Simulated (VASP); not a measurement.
# BP (F-43m) in VASP: single point with r2SCAN

Aim: the single point of BP with r2SCAN.

Program: VASP 6.6.1. These are calculated values, not measurements. Logs are shortened: lines on timing, memory, paths and dates and some standing lists are left out, and cuts for length are marked.

**1. The cell of the first run**

Symmetry: F-43m, No. 216, cubic system. Conventional cell: a = 4.537 Å, b = 4.537 Å, c = 4.537 Å, α = 90.00°, β = 90.00°, γ = 90.00°. B (site symmetry -43m) has 4 P at 1.96 Å within 2.6 Å. P (site symmetry -43m) has 4 B at 1.96 Å within 2.6 Å.

**2. Single point, r2SCAN**

POSCAR

```
BP
1.0
    0.0000000000     -2.2682668141     -2.2682668141
   -2.2682668141      0.0000000000     -2.2682668141
    2.2682668141      2.2682668141     -4.5365336282
B P
2 2
Direct
    0.0000000000      0.0000000000      0.0000000000
    0.5000000000      0.5000000000      0.5000000000
    0.3750000000      0.3750000000      0.8750000000
    0.8750000000      0.8750000000      0.3750000000
```

INCAR.step1

```
SYSTEM = BP
PREC = Accurate
ENCUT = 520
ISMEAR = 0
SIGMA = 0.05
LREAL = .FALSE.
LASPH = .TRUE.
NELM = 60
NBANDS = 16
ISYM = 0
GGA = PE
ALGO = Normal
EDIFF = 1E-4
LWAVE = .TRUE.
LCHARG = .FALSE.
```

INCAR.step2

```
SYSTEM = BP
PREC = Accurate
ENCUT = 520
EDIFF = 1E-6
ISMEAR = 0
SIGMA = 0.05
LREAL = .FALSE.
LASPH = .TRUE.
NELM = 60
ALGO = Normal
ISIF = 2
LWAVE = .FALSE.
LCHARG = .TRUE.
METAGGA = R2SCAN
LMIXTAU = .TRUE.
LELF = .TRUE.
LVHAR = .TRUE.
NBANDS = 16
ISYM = 0
ISTART = 1
```

KPOINTS

```
Automatic mesh
0
G
  12 12 10
  0 0 0
```

Potentials or basis: VASP PAW PBE potentials, release 64 (B, P).

On the command line:

```console
cat potpaw_PBE.64/B/POTCAR potpaw_PBE.64/P/POTCAR > POTCAR
cp INCAR.step1 INCAR
mpirun -np 1 vasp_std > vasp.out
cp INCAR.step2 INCAR
mpirun -np 1 vasp_std > vasp.out
```

OUTCAR:

```text
SYSTEM = BP
   PREC = Accurate
   ENCUT = 520
   EDIFF = 1E-6
   ISMEAR = 0
   LREAL = .FALSE.
   LASPH = .TRUE.
   NELM = 60
   ISIF = 2
   METAGGA = R2SCAN
   ISYM = 0
   ISTART = 1

 ion  position               nearest neighbor table
   1  0.000  0.000  0.000-   3 1.96   4 1.96   3 1.96   3 1.96
   2  0.500  0.500  0.500-   3 1.96   4 1.96   4 1.96   4 1.96
   3  0.375  0.375  0.875-   1 1.96   2 1.96   1 1.96   1 1.96
   4  0.875  0.875  0.375-   1 1.96   2 1.96   2 1.96   2 1.96

IMPORTANT INFORMATION: All symmetrisations will be switched off!
NOSYMM: (Re-)initialisation of all symmetry stuff for point group C_1.

----------------------------------------------------------------------------------------

                                     Primitive cell

  volume of cell :      46.6812

  direct lattice vectors                    reciprocal lattice vectors
     0.000000000 -2.268266814 -2.268266814     0.110216311 -0.330648932 -0.110216311
    -2.268266814  0.000000000 -2.268266814    -0.330648932  0.110216311 -0.110216311
     2.268266814  2.268266814 -4.536533628     0.110216311  0.110216311 -0.110216311

  length of vectors
     3.207813692  3.207813692  5.556096295     0.365546148  0.365546148  0.190900250

  position of ions in fractional coordinates (direct lattice)
     0.000000000  0.000000000  0.000000000
     0.500000000  0.500000000  0.500000000
     0.375000000  0.375000000  0.875000000
     0.875000000  0.875000000  0.375000000

  ion indices of the primitive-cell ions
   primitive index   ion index
                 1           1
                 2           2
                 3           3
                 4           4

----------------------------------------------------------------------------------------

 KPOINTS: Automatic mesh

Automatic generation of k-mesh.
 Grid dimensions read from file:
 generate k-points for:   12   12   10

 Generating k-lattice:

  Cartesian coordinates                     Fractional coordinates (reciprocal lattice)
     0.009184693 -0.027554078 -0.009184693     0.083333333  0.000000000  0.000000000
    -0.027554078  0.009184693 -0.009184693     0.000000000  0.083333333  0.000000000
     0.011021631  0.011021631 -0.011021631     0.000000000  0.000000000  0.100000000

  Length of vectors
     0.030462179  0.030462179  0.019090025

  Shift w.r.t. Gamma in fractional coordinates (k-lattice)
     0.000000000  0.000000000  0.000000000

 -----------------------------------------------------------------------------
|                                                                             |
|           W    W    AA    RRRRR   N    N  II  N    N   GGGG   !!!           |
|           W    W   A  A   R    R  NN   N  II  NN   N  G    G  !!!           |
|           W    W  A    A  R    R  N N  N  II  N N  N  G       !!!           |
|           W WW W  AAAAAA  RRRRR   N  N N  II  N  N N  G  GGG   !            |
|           WW  WW  A    A  R   R   N   NN  II  N   NN  G    G                |
|           W    W  A    A  R    R  N    N  II  N    N   GGGG   !!!           |
|                                                                             |
|     Your reciprocal lattice and k-lattice belong to different lattice       |
|     classes:                                                                |
|                                                                             |
|        The reciprocal lattice is rhombohedral (trigonal),                   |
|        whereas your k-lattice is base-centered monoclinic.                  |
|                                                                             |
|     Results are often still useful ...                                      |
|                                                                             |
 -----------------------------------------------------------------------------

 WARNING: IBZKPT: internal override: KBLOWUP is changed to .FALSE.
      ... skipping the blow-up phase ...

 Subroutine IBZKPT returns following result:
 ===========================================

 Found    724 irreducible k-points:

 Following reciprocal coordinates:
            Coordinates               Weight
  0.000000  0.000000  0.000000      1.000000
  0.083333  0.000000 -0.000000      2.000000
  0.166667  0.000000  0.000000      2.000000
  0.250000  0.000000  0.000000      2.000000
  0.333333  0.000000  0.000000      2.000000
  0.416667  0.000000 -0.000000      2.000000
[... 16 lines left out ...]
  0.250000  0.166667 -0.000000      2.000000
  0.333333  0.166667  0.000000      2.000000
 [... further k-points ...]
   k-points           NKPTS =    724   k-points in BZ     NKDIM =    724   number of bands    NBANDS=     16
   number of dos      NEDOS =    301   number of ions     NIONS =      4
   total plane-waves  NPLWV =  24192
   dimension x,y,z NGX =    24 NGY =   24 NGZ =   42
   dimension x,y,z NGXF=    48 NGYF=   48 NGZF=   84
   ions per type =               2   2
   NGX,Y,Z   is equivalent  to a cutoff of  12.44, 12.44, 12.57 a.u.
   NGXF,Y,Z  is equivalent  to a cutoff of  24.88, 24.88, 25.13 a.u.
 SYSTEM =  BP
   PREC   = accura    normal or accurate (medium, high low for compatibility)
   ISTART =      1    job   : 0-new  1-cont  2-samecut
   ICHARG =      0    charge: 1-file 2-atom 10-const
   ISPIN  =      1    spin polarized calculation?
   LNONCOLLINEAR =      F non collinear calculations
   LSORBIT =      F    spin-orbit coupling
   LASPH  =      T    aspherical Exc in radial PAW
   ENCUT  =  520.0 eV  38.22 Ry    6.18 a.u.   5.96  5.96 10.33*2*pi/ulx,y,z
   NELM   =     60;   NELMIN=  2; NELMDL=  0     # of ELM steps
   EDIFF  = 0.1E-05   stopping-criterion for ELM
   LREAL  =      F    real-space projection
   EDIFFG = 0.1E-04   stopping-criterion for IOM
   NSW    =      0    number of steps for IOM
   IBRION =     -1    ionic relax: 0-MD 1-quasi-New 2-CG
   NFREE  =      0    steps in history (QN), initial steepest desc. (CG)
   ISIF   =      2    stress and relaxation
   ISYM   =      0    0-nonsym 1-usesym 2-fastsym
   POTIM  = 0.5000    time-step for ionic-motion
   TEBEG  =    0.0;   TEEND  =   0.0 temperature during run
   PSTRESS=    0.0 pullay stress
   NELECT =      16.0000    total number of electrons
   NUPDOWN=      -1.0000    fix difference up-down
   EMIN   =  10.00;   EMAX   =-10.00  energy-range for DOS
   EFERMI =   0.00;   METHOD = LEGACY
   ISMEAR =     0;   SIGMA  =   0.05  broadening in eV -4-tet -1-fermi 0-gaus
   EFERMI_NEDOS =   21; number of points for ismear=-14 and -15
   IALGO  =     38    algorithm
   IMIX   =      4    mixing-type and parameters
     AMIX     =   0.40;   BMIX     =  1.00
     AMIX_MAG =   1.60;   BMIX_MAG =  1.00
  volume/ion in A,a.u.               =      11.67        78.76
  Fermi-wavevector in a.u.,A,eV,Ry     =   1.145691  2.165041 17.859102  1.312607
  Thomas-Fermi vector in A             =   2.282378
   LORBIT       =      0    0 simple, 1 ext, 2 COOP (PROOUT), +10 PAW based schemes
   METAGGA = R2SCAN    functional components
   LHFCALC =     F    Hartree Fock is set to
   AEXX    =    0.0000 exact exchange contribution
   IVDW    =     0    specifies the selected vdW correction
   LEPSILON=     F    determine dielectric tensor
   LRPA    =     F    only Hartree local field effects (RPA)
 non-spin polarized calculation
 Gauss-broadening in eV      SIGMA  =   0.05
  energy-cutoff  :      520.00
  volume of cell :       46.68
 maximum number of plane-waves:      1275
   NGX = 11   NGY = 11   NGZ = 21

 number of electron      16.0000001 magnetization

 Free energy of the ion-electron system (eV)
  ---------------------------------------------------
  ext. energy  EPLUGINS =         0.00000000
  ---------------------------------------------------
  free energy    TOTEN  =       -34.62320748 eV

  energy without entropy =      -34.62320748  energy(sigma->0) =      -34.62320748

 E-fermi :   7.6347     XC(G=0): -11.5052

 val. band max:        7.4006252282   @ k =   0.0000   0.0000   0.0000
 cond. band min:       8.8460589276   @ k =  -0.4167   0.0000   0.4000
 fundamental gap:      1.4454336995
 Fermi energy:         7.6347071856

 k-point     1 :       0.0000    0.0000    0.0000
  band No.  band energies     occupation
      1      -8.8677      2.00000
      2      -5.3720      2.00000
      3      -2.1066      2.00000
      4       5.5344      2.00000
      5       5.5344      2.00000
      6       7.4006      2.00000
[... 8 lines left out ...]
     15      15.4259      0.00000
     16      18.3236      0.00000

 k-point     2 :       0.0833    0.0000   -0.0000
  band No.  band energies     occupation
      1      -8.7469      2.00000
      2      -5.2830      2.00000
      3      -1.9856      2.00000
      4       4.8183      2.00000
      5       5.3579      2.00000
      6       6.6323      2.00000
[... 8 lines left out ...]
     15      15.7344      0.00000
     16      18.5773      0.00000

 k-point     3 :       0.1667    0.0000    0.0000
  band No.  band energies     occupation
      1      -8.3865      2.00000
      2      -5.0226      2.00000
      3      -1.6373      2.00000
      4       3.2886      2.00000
      5       4.9480      2.00000
      6       5.0842      2.00000
[... 8 lines left out ...]
     15      15.9270      0.00000
     16      18.4475      0.00000

 k-point     4 :       0.2500    0.0000    0.0000
  band No.  band energies     occupation
      1      -7.7940      2.00000
      2      -4.6210      2.00000
      3      -1.1382      2.00000
      4       1.6828      2.00000
      5       3.3990      2.00000
      6       4.5070      2.00000
[... 8 lines left out ...]
     15      16.0092      0.00000
     16      17.6804      0.00000
[... 324 lines left out ...]
 k-point    22 :       0.1667    0.1667    0.0000
  band No.  band energies     occupation
      1      -8.3441      2.00000
      2      -5.2070      2.00000
      3      -1.3869      2.00000
      4       3.6257      2.00000
      5       4.4138      2.00000
      6       4.6726      2.00000
[... 8 lines left out ...]
     15      16.7765      0.00000
     16      16.9831      0.00000

 k-point    23 :       0.2500    0.1667   -0.0000
  band No.  band energies     occupation
      1      -7.9675      2.00000
      2      -5.0205      2.00000
      3      -0.9909      2.00000
      4       2.7413      2.00000
      5       3.3748      2.00000
      6       4.1123      2.00000
[... 8 lines left out ...]
     15      16.3856      0.00000
     16      16.4821      0.00000

 k-point    24 :       0.3333    0.1667    0.0000
  band No.  band energies     occupation
      1      -7.3629      2.00000
      2      -4.6748      2.00000
      3      -0.5815      2.00000
      4       1.7033      2.00000
      5       2.4114      2.00000
      6       3.4364      2.00000
[... 8 lines left out ...]
     15      15.2094      0.00000
     16      18.2454      0.00000

 [... further k-points ...]
[... 5 lines left out ...]
  --------------------------------------------------------------------------------------
  -------------------------------------------------------------------------------------
  Total       -0.1416942     -0.1416943     -0.1414733     -0.0001460      0.0001583      0.0001583
  in kB       -4.8631783     -4.8631827     -4.8555958     -0.0050104      0.0054346      0.0054338
  external PRESSURE =      -4.8606522 kB  Pullay stress =       0.0000000 kB

 VOLUME and BASIS-vectors are now :
 -----------------------------------------------------------------------------
  energy-cutoff  :      520.00
  volume of cell :       46.68
      direct lattice vectors                 reciprocal lattice vectors
     0.000000000 -2.268266814 -2.268266814     0.110216311 -0.330648932 -0.110216311
    -2.268266814  0.000000000 -2.268266814    -0.330648932  0.110216311 -0.110216311
     2.268266814  2.268266814 -4.536533628     0.110216311  0.110216311 -0.110216311

 POSITION                                       TOTAL-FORCE (eV/Angst)
 -----------------------------------------------------------------------------------
      0.00000      0.00000      0.00000        -0.000017     -0.000017     -0.000021
      0.00000      0.00000     -4.53653        -0.000017     -0.000017     -0.000022
      1.13413      1.13413     -5.67067         0.000017      0.000017      0.000022
     -1.13413     -1.13413     -5.67067         0.000017      0.000017      0.000021
 -----------------------------------------------------------------------------------
    total drift:                                0.000297      0.000297     -0.000271

  FREE ENERGIE OF THE ION-ELECTRON SYSTEM (eV)
  ---------------------------------------------------
  free  energy   TOTEN  =       -34.6232074758 eV

  energy  without entropy=      -34.6232074758  energy(sigma->0) =      -34.62320748
```

Wall time 31 min (1 thread of Intel Xeon 8259CL, shared host); peak memory 0.53 GiB.

Results:

```
Free energy            : -34.6232 eV
Pressure               : -0.5 GPa
Band gap on the k mesh : 1.45 eV
```

Caveat: the PAW data sets were made with another functional, which shifts forces and pressure a little. A k mesh can miss the band edges.
